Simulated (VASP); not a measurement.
# Na (I4/mmm) in VASP: further runs

Na is run at these levels: PBE; tasks: single point.

Program: VASP 6.6.1. These are calculated values, not measurements. Logs are shortened: lines on timing, memory, paths and dates and some standing lists are left out, and cuts for length are marked.

## Step 1: The cell of the first run

It takes space group I4/mmm (No. 139, tetragonal). The conventional cell has a = 4.171 Å, b = 4.171 Å, c = 4.362 Å, α = 90.00°, β = 90.00°, γ = 90.00°. Na (site symmetry 4/mmm) has 14 Na at 3.67 to 4.36 Å within 4.8 Å.

## Step 2: Single point, PBE (strain -0.015 along x and y, +0.030 along z)

File INCAR:

```
PREC     = Accurate       # precision mode
ENCUT    = 520            # plane-wave cutoff, eV
EDIFF    = 1E-7           # SCF threshold, eV
ISMEAR   = 0              # smearing method
SIGMA    = 0.15           # smearing width, eV
LREAL    = F              # projectors in reciprocal space
LASPH    = T              # aspherical terms in the spheres
NELM     = 60             # most SCF steps
ALGO     = Fast           # electronic algorithm
ISIF     = 2              # what is computed and relaxed
LWAVE    = F              # write WAVECAR
LCHARG   = F              # write CHGCAR
GGA      = PE             # functional
NBANDS   = 10             # bands
```

File KPOINTS:

```
regular mesh
0
Gamma
  16 16 16
```

File POSCAR:

```
Na
1.0
   -2.0857375000      2.0857375000      2.1810250000
    2.0857375000     -2.0857375000      2.1810250000
    2.0857375000      2.0857375000     -2.1810250000
Na
1
Direct
    0.0000000000      0.0000000000      0.0000000000
```

Potentials or basis: VASP PAW PBE potentials, release 64 (Na_pv).

Run with:

```console
$ cat potpaw_PBE.64/Na_pv/POTCAR > POTCAR
$ mpirun -np 1 vasp_std > vasp.out
```

OUTCAR:

```text
PREC = Accurate
   ENCUT = 520
   EDIFF = 1E-7
   ISMEAR = 0
   LREAL = F
   LASPH = T
   NELM = 60
   ISIF = 2
   GGA = PE

 ion  position               nearest neighbor table
   1  0.000  0.000  0.000-

  LATTYP: Found a body centered tetragonal cell.
 ALAT       =     4.1714750000
 C/A-ratio  =     1.0456852792

  Lattice vectors:

 A1 = (  -2.0857375000,   2.0857375000,   2.1810250000)
 A2 = (   2.0857375000,  -2.0857375000,   2.1810250000)
 A3 = (   2.0857375000,   2.0857375000,  -2.1810250000)

Analysis of symmetry for initial positions (statically):
=====================================================================
 Subroutine PRICEL returns:
 Original cell was already a primitive cell.

 Routine SETGRP: Setting up the symmetry group for a
 body centered tetragonal supercell.

 Subroutine GETGRP returns: Found 16 space group operations
 (whereof 16 operations were pure point group operations)
 out of a pool of 16 trial point group operations.

The static configuration has the point symmetry D_4h.

Analysis of symmetry for dynamics (positions and initial velocities):
=====================================================================
 Subroutine PRICEL returns:
 Original cell was already a primitive cell.

 Routine SETGRP: Setting up the symmetry group for a
 body centered tetragonal supercell.

 Subroutine GETGRP returns: Found 16 space group operations
 (whereof 16 operations were pure point group operations)
 out of a pool of 16 trial point group operations.

The dynamic configuration has the point symmetry D_4h.

 Subroutine INISYM returns: Found 16 space group operations
 (whereof 16 operations are pure point group operations),
 and found     1 'primitive' translations

----------------------------------------------------------------------------------------

                                     Primitive cell

  volume of cell :      37.9525

  direct lattice vectors                    reciprocal lattice vectors
    -2.085737500  2.085737500  2.181025000     0.000000000  0.239723359  0.229250009
     2.085737500 -2.085737500  2.181025000     0.239723359  0.000000000  0.229250009
     2.085737500  2.085737500 -2.181025000     0.239723359  0.239723359  0.000000000

  length of vectors
     3.668442706  3.668442706  3.668442706     0.331696933  0.331696933  0.339020026

  position of ions in fractional coordinates (direct lattice)
     0.000000000  0.000000000  0.000000000

  ion indices of the primitive-cell ions
   primitive index   ion index
                 1           1

----------------------------------------------------------------------------------------

 KPOINTS: regular mesh

Automatic generation of k-mesh.
 Grid dimensions read from file:
 generate k-points for:   16   16   16

 Generating k-lattice:

  Cartesian coordinates                     Fractional coordinates (reciprocal lattice)
     0.000000000  0.014982710  0.014328126     0.062500000  0.000000000  0.000000000
     0.014982710  0.000000000  0.014328126     0.000000000  0.062500000  0.000000000
     0.014982710  0.014982710  0.000000000     0.000000000  0.000000000  0.062500000

  Length of vectors
     0.020731058  0.020731058  0.021188752

  Shift w.r.t. Gamma in fractional coordinates (k-lattice)
     0.000000000  0.000000000  0.000000000

 Subroutine IBZKPT returns following result:
 ===========================================

 Found    349 irreducible k-points:

 Following reciprocal coordinates:
            Coordinates               Weight
  0.000000  0.000000  0.000000      1.000000
  0.062500 -0.000000  0.000000      8.000000
  0.125000 -0.000000  0.000000      8.000000
  0.187500 -0.000000  0.000000      8.000000
  0.250000 -0.000000  0.000000      8.000000
  0.312500 -0.000000  0.000000      8.000000
[... 16 lines left out ...]
 -0.125000  0.062500 -0.000000     16.000000
 -0.062500  0.062500  0.000000      4.000000
 [... further k-points ...]
   k-points           NKPTS =    349   k-points in BZ     NKDIM =    349   number of bands    NBANDS=     10
   number of dos      NEDOS =    301   number of ions     NIONS =      1
   total plane-waves  NPLWV =  21952
   dimension x,y,z NGX =    28 NGY =   28 NGZ =   28
   dimension x,y,z NGXF=    56 NGYF=   56 NGZF=   56
   ions per type =               1
   NGX,Y,Z   is equivalent  to a cutoff of  12.69, 12.69, 12.69 a.u.
   NGXF,Y,Z  is equivalent  to a cutoff of  25.38, 25.38, 25.38 a.u.
 SYSTEM =  unknown system
   PREC   = accura    normal or accurate (medium, high low for compatibility)
   ISTART =      0    job   : 0-new  1-cont  2-samecut
   ICHARG =      2    charge: 1-file 2-atom 10-const
   ISPIN  =      1    spin polarized calculation?
   LNONCOLLINEAR =      F non collinear calculations
   LSORBIT =      F    spin-orbit coupling
   LASPH  =      T    aspherical Exc in radial PAW
   ENCUT  =  520.0 eV  38.22 Ry    6.18 a.u.   6.82  6.82  6.82*2*pi/ulx,y,z
   NELM   =     60;   NELMIN=  2; NELMDL= -5     # of ELM steps
   EDIFF  = 0.1E-06   stopping-criterion for ELM
   LREAL  =      F    real-space projection
   EDIFFG = 0.1E-05   stopping-criterion for IOM
   NSW    =      0    number of steps for IOM
   IBRION =     -1    ionic relax: 0-MD 1-quasi-New 2-CG
   NFREE  =      0    steps in history (QN), initial steepest desc. (CG)
   ISIF   =      2    stress and relaxation
   ISYM   =      2    0-nonsym 1-usesym 2-fastsym
   POTIM  = 0.5000    time-step for ionic-motion
   TEBEG  =    0.0;   TEEND  =   0.0 temperature during run
   PSTRESS=    0.0 pullay stress
   NELECT =       7.0000    total number of electrons
   NUPDOWN=      -1.0000    fix difference up-down
   EMIN   =  10.00;   EMAX   =-10.00  energy-range for DOS
   EFERMI =   0.00;   METHOD = LEGACY
   ISMEAR =     0;   SIGMA  =   0.15  broadening in eV -4-tet -1-fermi 0-gaus
   EFERMI_NEDOS =   21; number of points for ismear=-14 and -15
   IALGO  =     68    algorithm
   IMIX   =      4    mixing-type and parameters
     AMIX     =   0.40;   BMIX     =  1.00
     AMIX_MAG =   1.60;   BMIX_MAG =  1.00
  volume/ion in A,a.u.               =      37.95       256.12
  Fermi-wavevector in a.u.,A,eV,Ry     =   0.931882  1.761001 11.815351  0.868404
  Thomas-Fermi vector in A             =   2.058422
   LORBIT       =      0    0 simple, 1 ext, 2 COOP (PROOUT), +10 PAW based schemes
   GGA     = PE    functional components
   LHFCALC =     F    Hartree Fock is set to
   AEXX    =    0.0000 exact exchange contribution
   IVDW    =     0    specifies the selected vdW correction
   LEPSILON=     F    determine dielectric tensor
   LRPA    =     F    only Hartree local field effects (RPA)
 non-spin polarized calculation
 RMM-DIIS sequential band-by-band and
 Gauss-broadening in eV      SIGMA  =   0.15
  energy-cutoff  :      520.00
  volume of cell :       37.95
 maximum number of plane-waves:      1038
   NGX = 13   NGY = 13   NGZ = 13

 number of electron       7.0000008 magnetization

 Free energy of the ion-electron system (eV)
  ---------------------------------------------------
  ext. energy  EPLUGINS =         0.00000000
  ---------------------------------------------------
  free energy    TOTEN  =        -1.31342151 eV

  energy without entropy =       -1.30823240  energy(sigma->0) =       -1.31082695

 E-fermi :   0.2619     XC(G=0):  -6.4414

 val. band max:        0.2371503326   @ k =   0.5000   0.2500   0.0000
 cond. band min:       0.2672449514   @ k =  -0.2500  -0.3750   0.2500
 fundamental gap:      0.0300946188
 Fermi energy:         0.2618758233

 k-point     1 :       0.0000    0.0000    0.0000
  band No.  band energies     occupation
      1     -24.6581      2.00000
      2     -24.6581      2.00000
      3     -24.6580      2.00000
      4      -2.9667      2.00000
      5      11.6401      0.00000
      6      11.6401      0.00000
      7      12.2950      0.00000
      8      12.5188      0.00000
      9      13.1775      0.00000
     10      13.2963      0.00000

 k-point     2 :       0.0625   -0.0000    0.0000
  band No.  band energies     occupation
      1     -24.6593      2.00000
      2     -24.6585      2.00000
      3     -24.6580      2.00000
      4      -2.8998      2.00000
      5      10.6993      0.00000
      6      11.2940      0.00000
      7      11.9141      0.00000
      8      12.0656      0.00000
      9      12.5013      0.00000
     10      13.3904      0.00000

 k-point     3 :       0.1250   -0.0000    0.0000
  band No.  band energies     occupation
      1     -24.6629      2.00000
      2     -24.6596      2.00000
      3     -24.6580      2.00000
      4      -2.6999      2.00000
      5       9.1137      0.00000
      6      10.6693      0.00000
      7      11.3034      0.00000
      8      11.5540      0.00000
      9      12.1010      0.00000
     10      13.5146      0.00000

 k-point     4 :       0.1875   -0.0000    0.0000
  band No.  band energies     occupation
      1     -24.6682      2.00000
      2     -24.6614      2.00000
      3     -24.6579      2.00000
      4      -2.3683      2.00000
      5       7.5512      0.00000
      6      10.0595      0.00000
      7      10.7432      0.00000
      8      10.9692      0.00000
      9      11.7779      0.00000
     10      13.6359      0.00000
[... 222 lines left out ...]
 k-point    22 :      -0.1875    0.0625   -0.0000
  band No.  band energies     occupation
      1     -24.6662      2.00000
      2     -24.6603      2.00000
      3     -24.6585      2.00000
      4      -2.4918      2.00000
      5       8.3133      0.00000
      6       9.7435      0.00000
      7      10.5302      0.00000
      8      11.7405      0.00000
      9      12.1043      0.00000
     10      13.3163      0.00000

 k-point    23 :      -0.1250    0.0625   -0.0000
  band No.  band energies     occupation
      1     -24.6618      2.00000
      2     -24.6589      2.00000
      3     -24.6584      2.00000
      4      -2.7605      2.00000
      5       9.8741      0.00000
      6      10.4729      0.00000
      7      11.0182      0.00000
      8      11.8446      0.00000
      9      12.4891      0.00000
     10      13.5318      0.00000

 k-point    24 :      -0.0625    0.0625    0.0000
  band No.  band energies     occupation
      1     -24.6593      2.00000
      2     -24.6584      2.00000
      3     -24.6581      2.00000
      4      -2.8969      2.00000
      5      11.1370      0.00000
      6      11.2761      0.00000
      7      11.3217      0.00000
      8      11.9193      0.00000
      9      12.5773      0.00000
     10      13.6588      0.00000

 [... further k-points ...]
[... 5 lines left out ...]
  --------------------------------------------------------------------------------------
  -------------------------------------------------------------------------------------
  Total       -0.0460276     -0.0460276     -0.0543886      0.0000000     -0.0000000      0.0000000
  in kB       -1.9430728     -1.9430728     -2.2960344      0.0000000     -0.0000000      0.0000000
  external PRESSURE =      -2.0607267 kB  Pullay stress =       0.0000000 kB

 VOLUME and BASIS-vectors are now :
 -----------------------------------------------------------------------------
  energy-cutoff  :      520.00
  volume of cell :       37.95
      direct lattice vectors                 reciprocal lattice vectors
    -2.085737500  2.085737500  2.181025000     0.000000000  0.239723359  0.229250009
     2.085737500 -2.085737500  2.181025000     0.239723359  0.000000000  0.229250009
     2.085737500  2.085737500 -2.181025000     0.239723359  0.239723359  0.000000000

 POSITION                                       TOTAL-FORCE (eV/Angst)
 -----------------------------------------------------------------------------------
      0.00000      0.00000      0.00000         0.000000      0.000000      0.000000
 -----------------------------------------------------------------------------------
    total drift:                               -0.000000     -0.000000     -0.000000

  FREE ENERGIE OF THE ION-ELECTRON SYSTEM (eV)
  ---------------------------------------------------
  free  energy   TOTEN  =        -1.3134215062 eV

  energy  without entropy=       -1.3082323975  energy(sigma->0) =       -1.31082695
```

Wall time 42 s (1 thread of Intel Xeon 6975P-C (Granite Rapids), shared host); peak memory 0.22 GiB.

Results:

- Free energy: -1.3134 eV
- Pressure: -0.2 GPa
- Band gap on the k mesh: zero (an odd number of electrons rules out a gap without spin polarisation)

Levels at points of the mesh, in eV from the Fermi level:
```csv
k point,band 1,band 2,band 3,band 4,band 5,band 6,band 7,band 8,band 9
"(0.00, 0.00, 0.00)",-24.92,-24.92,-24.92,-3.23,11.38,11.38,12.03,12.26,12.92
"(0.50, 0.00, 0.00)",-24.95,-24.93,-24.92,0.70,1.13,8.30,9.19,9.32,10.28
"(0.50, 0.50, 0.00)",-24.95,-24.93,-24.92,0.86,1.33,7.75,8.64,8.76,9.99
"(0.50, 0.50, 0.50)",-24.95,-24.94,-24.94,4.26,4.33,4.67,5.07,5.07,7.54
```

Caveat: the cell differs from its parent crystal (strain -0.015 along x and y, +0.030 along z).

## Step 3: Single point, PBE (strain +0.015 along x and y, -0.015 along z)

File INCAR:

```
SYSTEM = Na
  ALGO = Normal
  EDIFF = 1E-6
  ENCUT = 520
  GGA = PE
  ISIF = 2
  ISMEAR = 0
  LASPH = .True.
  LCHARG = .True.
  LELF = .True.
  LREAL = .False.
  LVHAR = .True.
  LWAVE = .False.
  NBANDS = 10
  NELM = 100
  PREC = Accurate
  SIGMA = 0.15
```

File KPOINTS:

```
k-points
0
Gamma
  16 16 16
  0 0 0
```

File POSCAR:

```
Na
1.0
   -2.1492625000      2.1492625000      2.0857375000
    2.1492625000     -2.1492625000      2.0857375000
    2.1492625000      2.1492625000     -2.0857375000
Na
1
Direct
    0.0000000000      0.0000000000      0.0000000000
```

Potentials or basis: VASP PAW PBE potentials, release 64 (Na_pv).

Run with:

```console
$ cat potpaw_PBE.64/Na_pv/POTCAR > POTCAR
$ mpirun -np 1 vasp_std > vasp.out
```

It took 27 s on 1 thread of Intel Xeon 6975P-C (Granite Rapids), shared host; peak memory 0.23 GiB.

It converged, with:

* Free energy: -1.3126 eV
* Pressure: -0.3 GPa
* Band gap on the k mesh: zero (an odd number of electrons rules out a gap without spin polarisation)

Levels at points of the mesh, in eV from the Fermi level:
| k point | band 1 | band 2 | band 3 | band 4 | band 5 | band 6 | band 7 | band 8 |
| --- | --- | --- | --- | --- | --- | --- | --- | --- |
| (0.00, 0.00, 0.00) | -24.93 | -24.93 | -24.93 | -3.20 | 11.19 | 11.64 | 11.64 | 12.24 |
| (0.50, 0.00, 0.00) | -24.96 | -24.94 | -24.93 | 0.79 | 1.22 | 7.93 | 8.77 | 8.91 |
| (0.50, 0.50, 0.00) | -24.96 | -24.94 | -24.93 | 0.68 | 1.08 | 8.30 | 9.15 | 9.30 |
| (0.50, 0.50, 0.50) | -24.96 | -24.96 | -24.95 | 4.33 | 4.56 | 4.60 | 4.60 | 5.11 |

Caveat: the cell differs from its parent crystal (strain +0.015 along x and y, -0.015 along z).

The gap in the log of VASP goes by the Fermi energy; the results here count the filled bands.